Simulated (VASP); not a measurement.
AlO2: single point with PBE

Crystal: AlO2.

```
Al O
1.0
     2.59860    0.00000    0.00000
     0.00000    2.59860    0.00000
     0.00000    0.00000    4.98415
Al O
1 2
Cartesian
  0.0000 0.0000 2.9436
  0.0000 0.0000 4.5259
  1.2993 1.2993 3.3426
```

The cell was generated, and may not be a known phase.

```yaml
Program: VASP 6.6.1
Task: single point
Functional: PBE
Potentials_or_basis: VASP PAW PBE potentials, release 64 (Al, O)
Cutoff: 600 eV
k_mesh: 6 × 6 × 4
Occupations: gaussian, width 0.1 eV
Spin: no spin polarisation
```

```
Pressure               : 40.3 GPa
Largest force          : 10.283 eV/Å
Band gap on the k mesh : zero (an odd number of electrons rules out a gap without spin polarisation)
```

Forces on the atoms (eV/Å):
```
Al   0.000  0.000 -3.227
O    0.000  0.000 10.283
O    0.000  0.000 -7.056
```

Stress tensor (GPa, compression positive):
```
36.14  0.00  0.00
 0.00 36.14  0.00
 0.00  0.00 48.74
```

Levels at points of the mesh, in eV from the Fermi level:
```tsv
k point	band 5	band 6	band 7	band 8	band 9	band 10
(0.00, 0.00, 0.00)	-4.67	-2.63	0.58	0.58	0.70	8.14
(0.50, 0.00, 0.00)	-3.98	-1.91	-1.08	0.10	2.71	5.75
(0.50, 0.50, 0.00)	-3.51	-2.10	-1.33	-1.33	5.01	6.92
(0.00, 0.00, 0.50)	-4.66	-3.23	0.56	0.56	1.45	8.18
(0.50, 0.00, 0.50)	-3.98	-1.54	-0.78	0.11	2.41	5.34
(0.50, 0.50, 0.50)	-3.54	-2.23	-1.45	-1.45	5.51	7.25
```

Wall time 14 s on 1 thread of Intel Xeon 8481C (shared host), peak memory 0.16 GiB.

Caveat: the k points lie up to 0.40 Å⁻¹ apart, too coarse for converged energies and pressures of a metal; an odd number of electrons without spin polarisation forces a metal; a magnetic or distorted state may lie lower.
